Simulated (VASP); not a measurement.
# HPt16F in VASP: single point with PBE+D3(BJ)

Aim: the single point of HPt16F with PBE+D3(BJ).

All numbers are computed with VASP 6.6.1; they aren't measurements. Logs are shortened: lines on timing, memory, paths and dates and some standing lists are left out, and cuts for length are marked.

## 1. The cell of the first run

The cell holds a slab with vacuum, 18 atoms: a = 5.556 Å, b = 5.556 Å, c = 23.893 Å, α = 90.00°, β = 90.00°, γ = 90.00°.

## 2. Single point, PBE+D3(BJ)

Contents of INCAR:

```
SYSTEM = HPt16F
PREC = Accurate
ENCUT = 520
EDIFF = 1E-6
ISMEAR = 0
SIGMA = 0.1
LREAL = Auto
LASPH = .True.
NELM = 80
ALGO = Normal
ISIF = 2
LWAVE = .False.
LCHARG = .False.
LDIPOL = .True.
IDIPOL = 3
DIPOL = 0.5 0.5 0.482
GGA = PE
IVDW = 12
NBANDS = 99
```

Contents of KPOINTS:

```
regular mesh
0
Gamma
  4 4 1
  0 0 0
```

Contents of POSCAR:

```
HPt16F
1.0
    5.5557316927      0.0000000000      0.0000000000
    0.0000000000      5.5557316927      0.0000000000
    0.0000000000      0.0000000000     23.8927433315
Pt F H
16 1 1
Direct
    0.2500000000      0.2500000000      0.3348296966
    0.2500000000      0.7500000000      0.3348296966
    0.7500000000      0.2500000000      0.3348296966
    0.7500000000      0.7500000000      0.3348296966
    0.5000000000      0.5000000000      0.4170407574
    0.5000000000      0.0000000000      0.4170407574
    0.0000000000      0.5000000000      0.4170407574
    0.0000000000      0.0000000000      0.4170407574
    0.7502267728      0.7494223634      0.4981611367
    0.7504861760      0.2490904440      0.4982302543
    0.2502032560      0.7497218263      0.4980639004
    0.2503680904      0.2494684828      0.4981753349
    0.0017732859     -0.0020726275      0.5785538214
    0.0007758633      0.4997845948      0.5783201253
    0.4992794822     -0.0017968282      0.5783069785
    0.5016109221      0.4981578391      0.5786038474
   -0.2033481003      0.1862103998      0.6913826143
   -0.2723049510      0.2848374546      0.6632395955
```

Potentials or basis: VASP PAW PBE potentials, release 64 (Pt, F, H).

The run is started by

```bash
$ cat potpaw_PBE.64/Pt/POTCAR potpaw_PBE.64/F/POTCAR potpaw_PBE.64/H/POTCAR > POTCAR
$ mpirun -np 1 vasp_std > vasp.out
```

OUTCAR:

```text
SYSTEM = HPt16F
   PREC = Accurate
   ENCUT = 520
   EDIFF = 1E-6
   ISMEAR = 0
   LREAL = Auto
   LASPH = .True.
   NELM = 80
   ISIF = 2
   GGA = PE
   IVDW = 12
 IVDW          = 12

 ion  position               nearest neighbor table
   1  0.250  0.250  0.335-   5 2.78   6 2.78   7 2.78   8 2.78   2 2.78   3 2.78   2 2.78   3 2.78

   2  0.250  0.750  0.335-   5 2.78   6 2.78   7 2.78   8 2.78   1 2.78   4 2.78   1 2.78   4 2.78

   3  0.750  0.250  0.335-   5 2.78   6 2.78   7 2.78   8 2.78   1 2.78   4 2.78   4 2.78   1 2.78
[... 23 lines left out ...]
  15  0.499  0.998  0.578-  11 2.74   9 2.74  12 2.74  10 2.75  13 2.76  16 2.78  16 2.78  13 2.79

  16  0.502  0.498  0.579-  10 2.74  12 2.75   9 2.75  11 2.76  14 2.77  15 2.78  15 2.78  14 2.78

  17  0.797  0.186  0.691-  18 0.95
  18  0.728  0.285  0.663-  17 0.95

  LATTYP: Found a simple tetragonal cell.
 ALAT       =     5.5557316927
 C/A-ratio  =     4.3005574518

  Lattice vectors:

 A1 = (   5.5557316927,   0.0000000000,   0.0000000000)
 A2 = (   0.0000000000,   5.5557316927,   0.0000000000)
 A3 = (   0.0000000000,   0.0000000000,  23.8927433315)

Analysis of symmetry for initial positions (statically):
=====================================================================
 Subroutine PRICEL returns:
 Original cell was already a primitive cell.

 Routine SETGRP: Setting up the symmetry group for a
 simple tetragonal supercell.

 Subroutine GETGRP returns: Found  1 space group operations
 (whereof  1 operations were pure point group operations)
 out of a pool of 16 trial point group operations.

The static configuration has the point symmetry C_1 .

Analysis of symmetry for dynamics (positions and initial velocities):
=====================================================================
 Subroutine PRICEL returns:
 Original cell was already a primitive cell.

 Routine SETGRP: Setting up the symmetry group for a
 simple tetragonal supercell.

 Subroutine GETGRP returns: Found  1 space group operations
 (whereof  1 operations were pure point group operations)
 out of a pool of 16 trial point group operations.

The dynamic configuration has the point symmetry C_1 .

 Subroutine INISYM returns: Found  1 space group operations
 (whereof  1 operations are pure point group operations),
 and found     1 'primitive' translations

----------------------------------------------------------------------------------------

                                     Primitive cell

  volume of cell :     737.4771

  direct lattice vectors                    reciprocal lattice vectors
     5.555731693  0.000000000  0.000000000     0.179994293  0.000000000  0.000000000
     0.000000000  5.555731693  0.000000000     0.000000000  0.179994293  0.000000000
     0.000000000  0.000000000 23.892743332     0.000000000  0.000000000  0.041853712

  length of vectors
     5.555731693  5.555731693 23.892743332     0.179994293  0.179994293  0.041853712

  position of ions in fractional coordinates (direct lattice)
     0.250000000  0.250000000  0.334829697
     0.250000000  0.750000000  0.334829697
     0.750000000  0.250000000  0.334829697
     0.750000000  0.750000000  0.334829697
     0.500000000  0.500000000  0.417040757
     0.500000000  0.000000000  0.417040757
[... 10 lines left out ...]
     0.796651900  0.186210400  0.691382614
     0.727695049  0.284837455  0.663239596

  ion indices of the primitive-cell ions
   primitive index   ion index
                 1           1
                 2           2
                 3           3
                 4           4
                 5           5
                 6           6
[... 10 lines left out ...]
                17          17
                18          18

----------------------------------------------------------------------------------------

 KPOINTS: regular mesh

Automatic generation of k-mesh.
 Grid dimensions read from file:
 generate k-points for:    4    4    1

 Generating k-lattice:

  Cartesian coordinates                     Fractional coordinates (reciprocal lattice)
     0.044998573  0.000000000  0.000000000     0.250000000  0.000000000  0.000000000
     0.000000000  0.044998573  0.000000000     0.000000000  0.250000000  0.000000000
     0.000000000  0.000000000  0.041853712     0.000000000  0.000000000  1.000000000

  Length of vectors
     0.044998573  0.044998573  0.041853712

  Shift w.r.t. Gamma in fractional coordinates (k-lattice)
     0.000000000  0.000000000  0.000000000

 Subroutine IBZKPT returns following result:
 ===========================================

 Found     10 irreducible k-points:

 Following reciprocal coordinates:
            Coordinates               Weight
  0.000000  0.000000  0.000000      1.000000
  0.250000  0.000000  0.000000      2.000000
  0.000000  0.250000  0.000000      2.000000
  0.500000  0.000000  0.000000      1.000000
  0.000000  0.500000  0.000000      1.000000
  0.250000  0.250000  0.000000      2.000000
 -0.250000  0.250000  0.000000      2.000000
  0.500000  0.250000  0.000000      2.000000
 -0.250000  0.500000  0.000000      2.000000
  0.500000  0.500000  0.000000      1.000000
   k-points           NKPTS =     10   k-points in BZ     NKDIM =     10   number of bands    NBANDS=     99
   number of dos      NEDOS =    301   number of ions     NIONS =     18
   total plane-waves  NPLWV = 317520
   dimension x,y,z NGX =    42 NGY =   42 NGZ =  180
   dimension x,y,z NGXF=    84 NGYF=   84 NGZF=  360
   ions per type =              16   1   1
   NGX,Y,Z   is equivalent  to a cutoff of  12.57, 12.57, 12.52 a.u.
   NGXF,Y,Z  is equivalent  to a cutoff of  25.14, 25.14, 25.05 a.u.
 SYSTEM =  HPt16F
   PREC   = accura    normal or accurate (medium, high low for compatibility)
   ISTART =      0    job   : 0-new  1-cont  2-samecut
   ICHARG =      2    charge: 1-file 2-atom 10-const
   ISPIN  =      1    spin polarized calculation?
   LNONCOLLINEAR =      F non collinear calculations
   LSORBIT =      F    spin-orbit coupling
   LASPH  =      T    aspherical Exc in radial PAW
   ENCUT  =  520.0 eV  38.22 Ry    6.18 a.u.  10.33 10.33 44.42*2*pi/ulx,y,z
   NELM   =     80;   NELMIN=  2; NELMDL= -5     # of ELM steps
   EDIFF  = 0.1E-05   stopping-criterion for ELM
   LREAL  =      T    real-space projection
   EDIFFG = 0.1E-04   stopping-criterion for IOM
   NSW    =      0    number of steps for IOM
   IBRION =     -1    ionic relax: 0-MD 1-quasi-New 2-CG
   NFREE  =      0    steps in history (QN), initial steepest desc. (CG)
   ISIF   =      2    stress and relaxation
   ISYM   =      2    0-nonsym 1-usesym 2-fastsym
   POTIM  = 0.5000    time-step for ionic-motion
   TEBEG  =    0.0;   TEEND  =   0.0 temperature during run
   PSTRESS=    0.0 pullay stress
   NELECT =     168.0000    total number of electrons
   NUPDOWN=      -1.0000    fix difference up-down
   EMIN   =  10.00;   EMAX   =-10.00  energy-range for DOS
   EFERMI =   0.00;   METHOD = LEGACY
   ISMEAR =     0;   SIGMA  =   0.10  broadening in eV -4-tet -1-fermi 0-gaus
   EFERMI_NEDOS =   21; number of points for ismear=-14 and -15
   IALGO  =     38    algorithm
   IMIX   =      4    mixing-type and parameters
     AMIX     =   0.40;   BMIX     =  1.00
     AMIX_MAG =   1.60;   BMIX_MAG =  1.00
  volume/ion in A,a.u.               =      40.97       276.49
  Fermi-wavevector in a.u.,A,eV,Ry     =   0.999835  1.889415 13.601341  0.999670
  Thomas-Fermi vector in A             =   2.132152
   LORBIT       =      0    0 simple, 1 ext, 2 COOP (PROOUT), +10 PAW based schemes
   GGA     = PE    functional components
   LHFCALC =     F    Hartree Fock is set to
   AEXX    =    0.0000 exact exchange contribution
   IVDW    =    12    specifies the selected vdW correction
   LEPSILON=     F    determine dielectric tensor
   LRPA    =     F    only Hartree local field effects (RPA)
 non-spin polarized calculation
 Gauss-broadening in eV      SIGMA  =   0.10
  energy-cutoff  :      520.00
  volume of cell :      737.48
 maximum number of plane-waves:     19925
 NGX is ok and might be reduce to    42

 dipolmoment           0.000000      0.000000     -0.092222 electrons x Angstroem

 number of electron     168.0000021 magnetization

 dipolmoment           0.000000      0.000000      0.204130 electrons x Angstroem

 Free energy of the ion-electron system (eV)
  ---------------------------------------------------
  ext. energy  EPLUGINS =         0.00000000
  ---------------------------------------------------
  free energy    TOTEN  =       -98.44660814 eV

  energy without entropy =      -98.32311698  energy(sigma->0) =      -98.38486256

 E-fermi :  -0.3434     XC(G=0):  -5.4241

 val. band max:       -0.3814389934   @ k =   0.2500   0.0000   0.0000
 cond. band min:      -0.3033218992   @ k =  -0.2500   0.2500   0.0000
 fundamental gap:      0.0781170942
 Fermi energy:        -0.3433770004

 k-point     1 :       0.0000    0.0000    0.0000
  band No.  band energies     occupation
      1     -24.2531      2.00000
      2      -9.8525      2.00000
      3      -8.0690      2.00000
      4      -7.6615      2.00000
      5      -7.2244      2.00000
      6      -7.2223      2.00000
[... 979 lines left out ...]
     95       1.6151      0.00000
     96       1.6592      0.00000
 [bands above 96 left out]

------------------------ aborting loop because EDIFF is reached ----------------------------------------

 vacuum level on the upper side and lower side of the slab       (xc-potential included)         0.488        -0.719

 Edisp (eV)   -8.93771

 E8    (eV) :    -4.2415

  FORCE on cell =-STRESS in cart. coord.  units (eV):
  Direction    XX          YY          ZZ          XY          YZ          ZX
  --------------------------------------------------------------------------------------
  -------------------------------------------------------------------------------------
  Total     -11.05033   -10.99424    -3.30053    -0.02283    -0.06362     0.06184
  in kB     -24.00696   -23.88510    -7.17044    -0.04961    -0.13821     0.13435
  external pressure =      -18.35 kB  Pullay stress =        0.00 kB

 VOLUME and BASIS-vectors are now :
 -----------------------------------------------------------------------------
  energy-cutoff  :      520.00
  volume of cell :      737.48
      direct lattice vectors                 reciprocal lattice vectors
     5.555731693  0.000000000  0.000000000     0.179994293  0.000000000  0.000000000
     0.000000000  5.555731693  0.000000000     0.000000000  0.179994293  0.000000000
     0.000000000  0.000000000 23.892743332     0.000000000  0.000000000  0.041853712

 POSITION                                       TOTAL-FORCE (eV/Angst)
 -----------------------------------------------------------------------------------
      1.38893      1.38893      8.00000         0.003846     -0.002483      0.340875
      1.38893      4.16680      8.00000        -0.002512      0.003568      0.340735
      4.16680      1.38893      8.00000        -0.003927      0.005882      0.347582
      4.16680      4.16680      8.00000         0.002324     -0.005100      0.340055
      2.77787      2.77787      9.96425         0.003950     -0.010351     -0.279915
      2.77787      0.00000      9.96425         0.016383     -0.001852     -0.320662
[... 10 lines left out ...]
      4.42598      1.03454     16.51903         0.096260     -0.141513      0.155646
      4.04288      1.58248     15.84661        -0.099403      0.139202     -0.171939
 -----------------------------------------------------------------------------------
    total drift:                               -0.010885      0.013725      0.053339

  FREE ENERGIE OF THE ION-ELECTRON SYSTEM (eV)
  ---------------------------------------------------
  free  energy   TOTEN  =      -107.3843168169 eV

  energy  without entropy=     -107.2608256529  energy(sigma->0) =     -107.32257123

 vacuum level on the upper side and lower side of the slab         6.329         5.104
```

Wall time 60 min (1 thread of Intel Xeon 8259CL, shared host); peak memory 0.96 GiB.

What came out:

* Free energy: -107.3843 eV
* Largest force: 0.369 eV/Å
* Band gap on the k mesh: zero (bands 84 and 85 overlap by 0.57 eV)
* Dispersion energy per atom: -0.497 eV

Forces on the atoms (eV/Å):
```
Pt   0.004 -0.002  0.341
Pt  -0.003  0.004  0.341
Pt  -0.004  0.006  0.348
Pt   0.002 -0.005  0.340
Pt   0.004 -0.010 -0.280
Pt   0.016 -0.002 -0.321
Pt   0.003 -0.016 -0.300
Pt  -0.018  0.013 -0.368
Pt   0.009  0.000 -0.004
Pt   0.005  0.002 -0.005
Pt  -0.012 -0.004 -0.002
Pt  -0.006  0.004 -0.005
Pt  -0.006  0.002 -0.018
Pt   0.004  0.005 -0.019
Pt   0.005  0.010 -0.015
Pt  -0.002 -0.003 -0.015
F    0.096 -0.142  0.156
H   -0.099  0.139 -0.172
```

Levels at points of the mesh, in eV from the Fermi level:
| k point | band 81 | band 82 | band 83 | band 84 | band 85 | band 86 | band 87 | band 88 |
| --- | --- | --- | --- | --- | --- | --- | --- | --- |
| (0.00, 0.00, 0.00) | 0.12 | 0.24 | 0.25 | 0.32 | 0.45 | 0.50 | 0.97 | 1.05 |
| (0.50, 0.00, 0.00) | 0.06 | 0.07 | 0.08 | 0.12 | 0.12 | 0.12 | 0.13 | 0.16 |
| (0.00, 0.50, 0.00) | 0.06 | 0.07 | 0.08 | 0.12 | 0.12 | 0.12 | 0.13 | 0.17 |
| (0.50, 0.50, 0.00) | -0.81 | -0.78 | -0.77 | -0.74 | 0.13 | 0.13 | 0.14 | 0.15 |

Caveat: spin-orbit coupling is left out, which moves the levels of the heavy elements.

The gap in the log of VASP goes by the Fermi energy; the results here count the filled bands.